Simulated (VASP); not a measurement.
# Ta12HCN in VASP: single point with PBE+D3(BJ)

Aim: the single point of Ta12HCN with PBE+D3(BJ).

All numbers are computed with VASP 6.6.1; they aren't measurements. Logs are shortened: lines on timing, memory, paths and dates and some standing lists are left out, and cuts for length are marked.

### 1 The cell of the first run

The cell holds a slab with vacuum, 15 atoms: a = 5.690 Å, b = 5.690 Å, c = 22.646 Å, α = 90.00°, β = 90.00°, γ = 109.47°.

### 2 Single point, PBE+D3(BJ)

Input file INCAR:

```
SYSTEM = Ta12HCN
  PREC = Accurate
  ENCUT = 520
  EDIFF = 1E-6
  ISMEAR = 0
  SIGMA = 0.1
  LREAL = Auto
  LASPH = .True.
  NELM = 100
  ALGO = Normal
  ISIF = 2
  LWAVE = .False.
  LCHARG = .True.
  LDIPOL = .True.
  IDIPOL = 3
  DIPOL = 0.5 0.5 0.490
  GGA = PE
  IVDW = 12
  LELF = .True.
  LVHAR = .True.
  LVACPOTAV = .True.
  NBANDS = 84
```

Input file KPOINTS:

```
Automatic mesh
0
Gamma
  4 4 1
  0 0 0
```

Input file POSCAR:

```
Ta12HCN
1.0
    5.6896945745      0.0000000000      0.0000000000
   -1.8965648582      5.3642954887      0.0000000000
    0.0000000000      0.0000000000     22.6456161666
Ta C N H
12 1 1 1
Direct
    0.2500000000      0.2500000000      0.3532692571
    0.2500000000      0.7500000000      0.3532692571
    0.7500000000      0.2500000000      0.3532692571
    0.7500000000      0.7500000000      0.3532692571
    0.4986393881      0.4985022779      0.4530967795
    0.5048192477      0.0025842984      0.4522169125
   -0.0021032421      0.4979904228      0.4541737235
    0.0044637176      0.0009753111      0.4547317509
    0.7597069051      0.7163610733      0.5526378065
    0.7397626274      0.2046960036      0.5597466847
    0.2602624235      0.7773679738      0.5526462177
    0.2594913083      0.2893057040      0.5562417404
    0.4592199398      0.6318386102      0.6215140485
    0.5703292612      0.8903876106      0.6117841202
    0.4384083907      0.5682522574      0.6675553894
```

Potentials or basis: VASP PAW PBE potentials, release 64 (Ta_pv, C, N, H).

The run is started by

```sh
$ cat potpaw_PBE.64/Ta_pv/POTCAR potpaw_PBE.64/C/POTCAR potpaw_PBE.64/N/POTCAR potpaw_PBE.64/H/POTCAR > POTCAR
$ mpirun -np 1 vasp_std > vasp.out
```

OUTCAR:

```text
SYSTEM = Ta12HCN
   PREC = Accurate
   ENCUT = 520
   EDIFF = 1E-6
   ISMEAR = 0
   LREAL = Auto
   LASPH = .True.
   NELM = 100
   ISIF = 2
   GGA = PE
   IVDW = 12
 IVDW          = 12

 ion  position               nearest neighbor table
   1  0.250  0.250  0.353-   5 2.79   8 2.81   3 2.84   3 2.84   2 2.84   2 2.84   6 3.24   7 3.26
                             4 3.28   4 3.28
   2  0.250  0.750  0.353-   6 2.79   7 2.82   4 2.84   4 2.84   1 2.84   1 2.84   5 3.24   8 3.26
                             3 3.28   3 3.28
   3  0.750  0.250  0.353-   6 2.76   7 2.81   1 2.84   1 2.84   4 2.84   4 2.84   5 3.24   8 3.28
                             2 3.28   2 3.28
   4  0.750  0.750  0.353-   5 2.80   8 2.83   2 2.84   2 2.84   3 2.84   3 2.84   6 3.22   7 3.26
                             1 3.28   1 3.28
   5  0.499  0.499  0.453-   9 2.76  12 2.76   1 2.79   4 2.80   6 2.83   7 2.84   7 2.85   6 2.86
                             3 3.24   2 3.24   8 3.26  11 3.30   8 3.31  10 3.47
   6  0.505  0.003  0.452-  11 2.75   3 2.76   2 2.79  10 2.83   5 2.83   8 2.84   8 2.85   5 2.86
                             4 3.22   1 3.24   7 3.25   7 3.32   9 3.39  12 3.42
   7  0.998  0.498  0.454-   3 2.81   2 2.82   8 2.84   5 2.84   5 2.85   8 2.85  11 2.85  10 3.00
                             9 3.08  12 3.19   6 3.25   4 3.26   1 3.26   6 3.32
   8  0.004  0.001  0.455-   1 2.81   9 2.82   4 2.83   7 2.84   6 2.84   6 2.85   7 2.85  12 2.91
                            11 3.14  10 3.23   2 3.26   5 3.26   3 3.28   5 3.31
   9  0.760  0.716  0.553-  14 2.16  13 2.24  11 2.75   5 2.76  10 2.82   8 2.82  10 2.88  11 2.98
                            12 3.07   7 3.08   6 3.39  12 3.54
  10  0.740  0.205  0.560-  14 2.09   9 2.82   6 2.83  12 2.83   9 2.88  12 2.93  11 2.99   7 3.00
                             8 3.23   5 3.47  11 3.60
  11  0.260  0.777  0.553-  14 2.14  13 2.24   6 2.75   9 2.75  12 2.78   7 2.85  12 2.92   9 2.98
                            10 2.99   8 3.14   5 3.30  10 3.60
  12  0.259  0.289  0.556-  13 2.41   5 2.76  11 2.78  10 2.83   8 2.91  11 2.92  10 2.93   9 3.07
                             7 3.19   6 3.42   9 3.54
  13  0.459  0.632  0.622-  15 1.10  14 1.41  11 2.24   9 2.24  12 2.41
  14  0.570  0.890  0.612-  13 1.41  10 2.09  11 2.14   9 2.16
  15  0.438  0.568  0.668-  13 1.10

  LATTYP: Found a base centered orthorhombic cell.
 ALAT       =     6.5698933884
 B/A-ratio  =     1.4142135624
 C/A-ratio  =     3.4468772669

  Lattice vectors:

 A1 = (   5.6896945745,   0.0000000000,   0.0000000000)
 A2 = (  -1.8965648582,   5.3642954887,   0.0000000000)
 A3 = (   0.0000000000,   0.0000000000,  22.6456161666)

Analysis of symmetry for initial positions (statically):
[... 160 lines left out ...]
   LORBIT       =      0    0 simple, 1 ext, 2 COOP (PROOUT), +10 PAW based schemes
   GGA     = PE    functional components
   LHFCALC =     F    Hartree Fock is set to
   AEXX    =    0.0000 exact exchange contribution
   IVDW    =    12    specifies the selected vdW correction
   LEPSILON=     F    determine dielectric tensor
   LRPA    =     F    only Hartree local field effects (RPA)
 non-spin polarized calculation
 Gauss-broadening in eV      SIGMA  =   0.10
  energy-cutoff  :      520.00
  volume of cell :      691.17
 maximum number of plane-waves:     18648
   NGX = 21   NGY = 21   NGZ = 85

 dipolmoment           0.000000      0.000000      0.020963 electrons x Angstroem

 number of electron     142.0000013 magnetization

 dipolmoment           0.000000      0.000000     -0.119068 electrons x Angstroem

 Free energy of the ion-electron system (eV)
  ---------------------------------------------------
  ext. energy  EPLUGINS =         0.00000000
  ---------------------------------------------------
  free energy    TOTEN  =      -155.87986849 eV

  energy without entropy =     -155.81162416  energy(sigma->0) =     -155.84574632

 E-fermi :  -0.8970     XC(G=0):  -5.0627

 val. band max:       -0.9129859797   @ k =   0.5000   0.2500   0.0000
 cond. band min:      -0.8925831168   @ k =  -0.2500   0.2500   0.0000
 fundamental gap:      0.0204028629
 Fermi energy:        -0.8969905534

 k-point     1 :       0.0000    0.0000    0.0000
  band No.  band energies     occupation
      1     -35.6848      2.00000
      2     -35.5809      2.00000
      3     -35.5455      2.00000
      4     -35.4553      2.00000
      5     -35.3901      2.00000
      6     -35.3840      2.00000
[... 849 lines left out ...]
     82       0.7166      0.00000
     83       0.9479      0.00000
 [bands above 83 left out]

------------------------ aborting loop because EDIFF is reached ----------------------------------------

 Edisp (eV)   -5.58150

 E8    (eV) :    -2.9778

  FORCE on cell =-STRESS in cart. coord.  units (eV):
  Direction    XX          YY          ZZ          XY          YZ          ZX
  --------------------------------------------------------------------------------------
  -------------------------------------------------------------------------------------
  Total      -3.48532   -10.87133     0.09357    -1.12746     0.00862    -0.02593
  in kB      -8.07918   -25.20041     0.21690    -2.61352     0.01997    -0.06012
  external pressure =      -11.02 kB  Pullay stress =        0.00 kB

 VOLUME and BASIS-vectors are now :
 -----------------------------------------------------------------------------
  energy-cutoff  :      520.00
  volume of cell :      691.17
      direct lattice vectors                 reciprocal lattice vectors
     5.689694574  0.000000000  0.000000000     0.175756359  0.062139257  0.000000000
    -1.896564858  5.364295489  0.000000000     0.000000000  0.186417770  0.000000000
     0.000000000  0.000000000 22.645616167     0.000000000  0.000000000  0.044158657

 POSITION                                       TOTAL-FORCE (eV/Angst)
 -----------------------------------------------------------------------------------
      0.94828      1.34107      8.00000        -0.194157      0.175893      0.032515
     -0.00000      4.02322      8.00000        -0.054650      0.084177     -0.070440
      3.79313      1.34107      8.00000         0.110783     -0.148374      0.015959
      2.84485      4.02322      8.00000         0.147216     -0.106029      0.007401
      1.89166      2.67411     10.26066        -0.005303     -0.003099     -0.011445
      2.86737      0.01386     10.24073        -0.003394     -0.009643      0.005076
      4.73326      2.67137     10.28504         0.000893     -0.001030      0.000554
      0.02355      0.00523     10.29768         0.006607     -0.000331     -0.014747
      2.96388      3.84277     12.51482         0.041493     -0.013773     -0.039720
      3.82080      1.09805     12.67581        -0.001056      0.030701     -0.003699
      0.00648      4.17003     12.51501        -0.059062      0.017125     -0.030045
      0.92774      1.55192     12.59644        -0.001636     -0.023213      0.016668
      1.41450      3.38937     14.07457         0.006708     -0.068241      0.062685
      1.55632      4.77630     13.85423         0.009199      0.074034      0.023540
      1.41668      3.04827     15.11720        -0.003642     -0.008198      0.005697
 -----------------------------------------------------------------------------------
    total drift:                               -0.000789     -0.006711      0.006393

  FREE ENERGIE OF THE ION-ELECTRON SYSTEM (eV)
  ---------------------------------------------------
  free  energy   TOTEN  =      -161.4613713097 eV

  energy  without entropy=     -161.3931269776  energy(sigma->0) =     -161.42724914

 vacuum level on the upper side and lower side of the slab         3.177         3.883
```

Wall time 35 min (1 thread of Intel Xeon Platinum 8259CL at 2.50GHz (Skylake/Cascade Lake), shared host); peak memory 0.85 GiB.

What came out:

- Free energy: -161.4614 eV
- Largest force: 0.264 eV/Å
- Band gap on the k mesh: zero (bands 71 and 72 overlap by 0.75 eV)
- Dispersion energy per atom: -0.372 eV

Forces in eV/Å, atoms in the order of the input:
```
Ta  -0.194  0.176  0.033
Ta  -0.055  0.084 -0.070
Ta   0.111 -0.148  0.016
Ta   0.147 -0.106  0.007
Ta  -0.005 -0.003 -0.011
Ta  -0.003 -0.010  0.005
Ta   0.001 -0.001  0.001
Ta   0.007  0.000 -0.015
Ta   0.041 -0.014 -0.040
Ta  -0.001  0.031 -0.004
Ta  -0.059  0.017 -0.030
Ta  -0.002 -0.023  0.017
C    0.007 -0.068  0.063
N    0.009  0.074  0.024
H   -0.004 -0.008  0.006
```

Caveat: spin-orbit coupling is left out, which moves the levels of the heavy elements.

The gap in the log of VASP goes by the Fermi energy; the results here count the filled bands.